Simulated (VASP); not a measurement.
# Cs3InO2 (P-6m2) in VASP: single point with PBE

Aim: the single point of Cs3InO2 with PBE.

All numbers are computed with VASP 6.6.1; they aren't measurements. Logs are shortened: lines on timing, memory, paths and dates and some standing lists are left out, and cuts for length are marked.

### 1 The cell of the first run

It takes space group P-6m2 (No. 187, hexagonal). The conventional cell has a = 5.344 Å, b = 5.344 Å, c = 10.344 Å, α = 90.00°, β = 90.00°, γ = 120.00°. Within 4.2 Å of Cs (site symmetry 3m) lie 3 O at 3.10 Å and 3 In at 3.87 Å and 3 Cs at 4.20 Å. Within 4.2 Å of Cs (site symmetry -6m2) lie 2 O at 3.11 Å and 6 Cs at 4.20 Å. In (site symmetry -6m2) has 2 O at 2.06 Å within 2.7 Å. O (site symmetry 3m) has 1 In at 2.06 Å within 2.7 Å.

The cell was generated, and may not be a known phase.

### 2 Single point, PBE

INCAR reads:

```
SYSTEM = Cs3InO2
PREC     = Accurate       ! precision mode
ENCUT    = 600            ! plane-wave cutoff, eV
EDIFF    = 1E-6           ! SCF threshold, eV
ISMEAR   = 0              ! smearing method
SIGMA    = 0.15           ! smearing width, eV
LREAL    = .FALSE.        ! projectors in reciprocal space
LASPH    = .TRUE.         ! aspherical terms in the spheres
NELM     = 120            ! most SCF steps
ALGO     = Normal         ! electronic algorithm
ISIF     = 2              ! what is computed and relaxed
LWAVE    = .FALSE.        ! write WAVECAR
LCHARG   = .FALSE.        ! write CHGCAR
GGA      = PE             ! functional
NBANDS   = 35             ! bands
GGA_COMPAT= .FALSE.
```

KPOINTS reads:

```
regular mesh
0
G
  3 3 2
  0 0 0
```

POSCAR reads:

```
Cs3InO2
1.0
    5.3439542039      0.0000000000      0.0000000000
   -2.6719771019      4.6280000972      0.0000000000
    0.0000000000      0.0000000000     10.3436465712
Cs In O
3 1 2
Direct
    0.0000000000      0.0000000000      0.2748108178
    0.0000000000      0.0000000000      0.7251891822
    0.3333333333      0.6666666667      0.0000000000
    0.3333333333      0.6666666667      0.5000000000
    0.3333333333      0.6666666667      0.6994378704
    0.3333333333      0.6666666667      0.3005621296
```

Potentials or basis: VASP PAW PBE potentials, release 64 (Cs_sv, In_d, O).

Launch:

```console
> cat potpaw_PBE.64/Cs_sv/POTCAR potpaw_PBE.64/In_d/POTCAR potpaw_PBE.64/O/POTCAR > POTCAR
> mpirun -np 1 vasp_std > vasp.out
```

OUTCAR:

```text
SYSTEM = Cs3InO2
   PREC = Accurate
   ENCUT = 600
   EDIFF = 1E-6
   ISMEAR = 0
   LREAL = .FALSE.
   LASPH = .TRUE.
   NELM = 120
   ISIF = 2
   GGA = PE

 ion  position               nearest neighbor table
   1  0.000  0.000  0.275-
   2  0.000  0.000  0.725-
   3  0.333  0.667  0.000-
   4  0.333  0.667  0.500-   5 2.06   6 2.06
   5  0.333  0.667  0.699-   4 2.06
   6  0.333  0.667  0.301-   4 2.06

  LATTYP: Found a hexagonal cell.
 ALAT       =     5.3439542039
 C/A-ratio  =     1.9355791941

  Lattice vectors:

 A1 = (   5.3439542039,   0.0000000000,   0.0000000000)
 A2 = (  -2.6719771019,   4.6280000972,   0.0000000000)
 A3 = (   0.0000000000,   0.0000000000,  10.3436465712)

Analysis of symmetry for initial positions (statically):
=====================================================================
 Subroutine PRICEL returns:
 Original cell was already a primitive cell.

 Routine SETGRP: Setting up the symmetry group for a
 hexagonal supercell.

 Subroutine GETGRP returns: Found 12 space group operations
 (whereof 12 operations were pure point group operations)
 out of a pool of 24 trial point group operations.

The static configuration has the point symmetry D_3h.

Analysis of symmetry for dynamics (positions and initial velocities):
=====================================================================
 Subroutine PRICEL returns:
 Original cell was already a primitive cell.

 Routine SETGRP: Setting up the symmetry group for a
 hexagonal supercell.

 Subroutine GETGRP returns: Found 12 space group operations
 (whereof 12 operations were pure point group operations)
 out of a pool of 24 trial point group operations.

The dynamic configuration has the point symmetry D_3h.

 Subroutine INISYM returns: Found 12 space group operations
 (whereof 12 operations are pure point group operations),
 and found     1 'primitive' translations

----------------------------------------------------------------------------------------

                                     Primitive cell

  volume of cell :     255.8172

  direct lattice vectors                    reciprocal lattice vectors
     5.343954204  0.000000000  0.000000000     0.187127352  0.108038027  0.000000000
    -2.671977102  4.628000097  0.000000000     0.000000000  0.216076054  0.000000000
     0.000000000  0.000000000 10.343646571     0.000000000  0.000000000  0.096677704

  length of vectors
     5.343954204  5.343954204 10.343646571     0.216076054  0.216076054  0.096677704

  position of ions in fractional coordinates (direct lattice)
     0.000000000  0.000000000  0.274810818
     0.000000000  0.000000000  0.725189182
     0.333333333  0.666666667  0.000000000
     0.333333333  0.666666667  0.500000000
     0.333333333  0.666666667  0.699437870
     0.333333333  0.666666667  0.300562130

  ion indices of the primitive-cell ions
   primitive index   ion index
                 1           1
                 2           2
                 3           3
                 4           4
                 5           5
                 6           6

----------------------------------------------------------------------------------------

 KPOINTS: regular mesh

Automatic generation of k-mesh.
 Grid dimensions read from file:
 generate k-points for:    3    3    2

 Generating k-lattice:

  Cartesian coordinates                     Fractional coordinates (reciprocal lattice)
     0.062375784  0.036012676  0.000000000     0.333333333 -0.000000000  0.000000000
     0.000000000  0.072025351  0.000000000     0.000000000  0.333333333  0.000000000
     0.000000000  0.000000000  0.048338852     0.000000000  0.000000000  0.500000000

  Length of vectors
     0.072025351  0.072025351  0.048338852

  Shift w.r.t. Gamma in fractional coordinates (k-lattice)
     0.000000000  0.000000000  0.000000000

 Subroutine IBZKPT returns following result:
 ===========================================

 Found      6 irreducible k-points:

 Following reciprocal coordinates:
            Coordinates               Weight
  0.000000  0.000000  0.000000      1.000000
  0.333333  0.000000  0.000000      6.000000
  0.333333  0.333333  0.000000      2.000000
  0.000000  0.000000  0.500000      1.000000
  0.333333  0.000000  0.500000      6.000000
  0.333333  0.333333  0.500000      2.000000
   k-points           NKPTS =      6   k-points in BZ     NKDIM =      6   number of bands    NBANDS=     35
   number of dos      NEDOS =    301   number of ions     NIONS =      6
   total plane-waves  NPLWV = 193536
   dimension x,y,z NGX =    48 NGY =   48 NGZ =   84
   dimension x,y,z NGXF=    96 NGYF=   96 NGZF=  168
   ions per type =               3   1   2
   NGX,Y,Z   is equivalent  to a cutoff of  14.93, 14.93, 13.50 a.u.
   NGXF,Y,Z  is equivalent  to a cutoff of  29.86, 29.86, 27.00 a.u.
 SYSTEM =  Cs3InO2
   PREC   = accura    normal or accurate (medium, high low for compatibility)
   ISTART =      0    job   : 0-new  1-cont  2-samecut
   ICHARG =      2    charge: 1-file 2-atom 10-const
   ISPIN  =      1    spin polarized calculation?
   LNONCOLLINEAR =      F non collinear calculations
   LSORBIT =      F    spin-orbit coupling
   LASPH  =      T    aspherical Exc in radial PAW
   ENCUT  =  600.0 eV  44.10 Ry    6.64 a.u.  10.67 10.67 20.66*2*pi/ulx,y,z
   NELM   =    120;   NELMIN=  2; NELMDL= -5     # of ELM steps
   EDIFF  = 0.1E-05   stopping-criterion for ELM
   LREAL  =      F    real-space projection
   EDIFFG = 0.1E-04   stopping-criterion for IOM
   NSW    =      0    number of steps for IOM
   IBRION =     -1    ionic relax: 0-MD 1-quasi-New 2-CG
   NFREE  =      0    steps in history (QN), initial steepest desc. (CG)
   ISIF   =      2    stress and relaxation
   ISYM   =      2    0-nonsym 1-usesym 2-fastsym
   POTIM  = 0.5000    time-step for ionic-motion
   TEBEG  =    0.0;   TEEND  =   0.0 temperature during run
   PSTRESS=    0.0 pullay stress
   NELECT =      52.0000    total number of electrons
   NUPDOWN=      -1.0000    fix difference up-down
   EMIN   =  10.00;   EMAX   =-10.00  energy-range for DOS
   EFERMI =   0.00;   METHOD = LEGACY
   ISMEAR =     0;   SIGMA  =   0.15  broadening in eV -4-tet -1-fermi 0-gaus
   EFERMI_NEDOS =   21; number of points for ismear=-14 and -15
   IALGO  =     38    algorithm
   IMIX   =      4    mixing-type and parameters
     AMIX     =   0.40;   BMIX     =  1.00
     AMIX_MAG =   1.60;   BMIX_MAG =  1.00
  volume/ion in A,a.u.               =      42.64       287.72
  Fermi-wavevector in a.u.,A,eV,Ry     =   0.962571  1.818995 12.606377  0.926543
  Thomas-Fermi vector in A             =   2.092041
   LORBIT       =      0    0 simple, 1 ext, 2 COOP (PROOUT), +10 PAW based schemes
   GGA     = PE    functional components
   LHFCALC =     F    Hartree Fock is set to
   AEXX    =    0.0000 exact exchange contribution
   IVDW    =     0    specifies the selected vdW correction
   LEPSILON=     F    determine dielectric tensor
   LRPA    =     F    only Hartree local field effects (RPA)
 non-spin polarized calculation
 Gauss-broadening in eV      SIGMA  =   0.15
  energy-cutoff  :      600.00
  volume of cell :      255.82
 maximum number of plane-waves:      8610
 NGX is ok and might be reduce to    48

 number of electron      52.0000004 magnetization

 Free energy of the ion-electron system (eV)
  ---------------------------------------------------
  ext. energy  EPLUGINS =         0.00000000
  ---------------------------------------------------
  free energy    TOTEN  =       -19.57057228 eV

  energy without entropy =      -19.51822132  energy(sigma->0) =      -19.54439680

 E-fermi :   2.1055     XC(G=0):  -7.1408

 val. band max:        1.9593734076   @ k =   0.3333   0.0000   0.5000
 cond. band min:       2.1639005003   @ k =   0.3333   0.0000   0.5000
 fundamental gap:      0.2045270927
 Fermi energy:         2.1054914590

 k-point     1 :       0.0000    0.0000    0.0000
  band No.  band energies     occupation
      1     -21.5330      2.00000
      2     -20.5489      2.00000
      3     -20.5426      2.00000
      4     -15.6903      2.00000
      5     -15.0336      2.00000
      6     -12.9193      2.00000
[... 27 lines left out ...]
     34       5.4396      0.00000
     35       5.4396      0.00000

 k-point     2 :       0.3333    0.0000    0.0000
  band No.  band energies     occupation
      1     -21.5257      2.00000
      2     -20.5406      2.00000
      3     -20.5316      2.00000
      4     -15.7180      2.00000
      5     -15.0704      2.00000
      6     -12.9189      2.00000
[... 27 lines left out ...]
     34       5.2682      0.00000
     35       5.7787      0.00000

 k-point     3 :       0.3333    0.3333    0.0000
  band No.  band energies     occupation
      1     -21.5220      2.00000
      2     -20.5364      2.00000
      3     -20.5260      2.00000
      4     -15.7318      2.00000
      5     -15.0886      2.00000
      6     -12.9171      2.00000
[... 27 lines left out ...]
     34       5.5094      0.00000
     35       6.0536      0.00000

 k-point     4 :       0.0000    0.0000    0.5000
  band No.  band energies     occupation
      1     -21.5330      2.00000
      2     -20.5534      2.00000
      3     -20.5383      2.00000
      4     -15.6986      2.00000
      5     -15.0202      2.00000
      6     -12.9193      2.00000
[... 27 lines left out ...]
     34       5.4924      0.00000
     35       5.4924      0.00000

 k-point     5 :       0.3333    0.0000    0.5000
  band No.  band energies     occupation
      1     -21.5256      2.00000
      2     -20.5414      2.00000
      3     -20.5308      2.00000
      4     -15.7271      2.00000
      5     -15.0559      2.00000
      6     -12.9189      2.00000
[... 27 lines left out ...]
     34       5.4657      0.00000
     35       5.5643      0.00000

 k-point     6 :       0.3333    0.3333    0.5000
  band No.  band energies     occupation
      1     -21.5220      2.00000
      2     -20.5354      2.00000
      3     -20.5271      2.00000
      4     -15.7413      2.00000
      5     -15.0735      2.00000
      6     -12.9171      2.00000
[... 27 lines left out ...]
     34       5.6962      0.00000
     35       6.2858      0.00000

------------------------ aborting loop because EDIFF is reached ----------------------------------------

  FORCE on cell =-STRESS in cart. coord.  units (eV):
  Direction    XX          YY          ZZ          XY          YZ          ZX
  --------------------------------------------------------------------------------------
  -------------------------------------------------------------------------------------
  Total        0.1885537      0.1885537      0.5255874      0.0000000      0.0000000      0.0000000
  in kB        1.1809077      1.1809077      3.2917417      0.0000000      0.0000000      0.0000000
  external PRESSURE =       1.8845191 kB  Pullay stress =       0.0000000 kB

 VOLUME and BASIS-vectors are now :
 -----------------------------------------------------------------------------
  energy-cutoff  :      600.00
  volume of cell :      255.82
      direct lattice vectors                 reciprocal lattice vectors
     5.343954204  0.000000000  0.000000000     0.187127352  0.108038027  0.000000000
    -2.671977102  4.628000097  0.000000000     0.000000000  0.216076054  0.000000000
     0.000000000  0.000000000 10.343646571     0.000000000  0.000000000  0.096677704

 POSITION                                       TOTAL-FORCE (eV/Angst)
 -----------------------------------------------------------------------------------
      0.00000      0.00000      2.84255        -0.000000      0.000000      0.002858
      0.00000      0.00000      7.50110        -0.000000      0.000000     -0.002858
     -0.00000      3.08533      0.00000         0.000000     -0.000000      0.000000
     -0.00000      3.08533      5.17182        -0.000000      0.000000      0.000000
     -0.00000      3.08533      7.23474         0.000000      0.000000      0.075068
     -0.00000      3.08533      3.10891         0.000000      0.000000     -0.075068
 -----------------------------------------------------------------------------------
    total drift:                                0.000001     -0.000001     -0.000000

  FREE ENERGIE OF THE ION-ELECTRON SYSTEM (eV)
  ---------------------------------------------------
  free  energy   TOTEN  =       -19.5705722780 eV

  energy  without entropy=      -19.5182213223  energy(sigma->0) =      -19.54439680
```

Wall time 87 s (1 thread of Intel Xeon 8481C, shared host); peak memory 0.48 GiB.

Results:

```
Free energy            : -19.5706 eV
Pressure               : 0.2 GPa
Largest force          : 0.075 eV/Å
Band gap on the k mesh : zero (bands 26 and 27 overlap by 0.83 eV)
```

Forces in eV/Å, atoms in the order of the input:
```
Cs   0.000  0.000  0.003
Cs   0.000  0.000 -0.003
Cs   0.000  0.000  0.000
In   0.000  0.000  0.000
O    0.000  0.000  0.075
O    0.000  0.000 -0.075
```

Stress tensor (GPa, compression positive):
```
0.12 0.00 0.00
0.00 0.12 0.00
0.00 0.00 0.33
```

Caveat: the k points lie up to 0.45 Å⁻¹ apart, too coarse for converged energies and pressures of a metal; spin-orbit coupling is left out, which moves the levels of the heavy elements.

The gap in the log of VASP goes by the Fermi energy; the results here count the filled bands.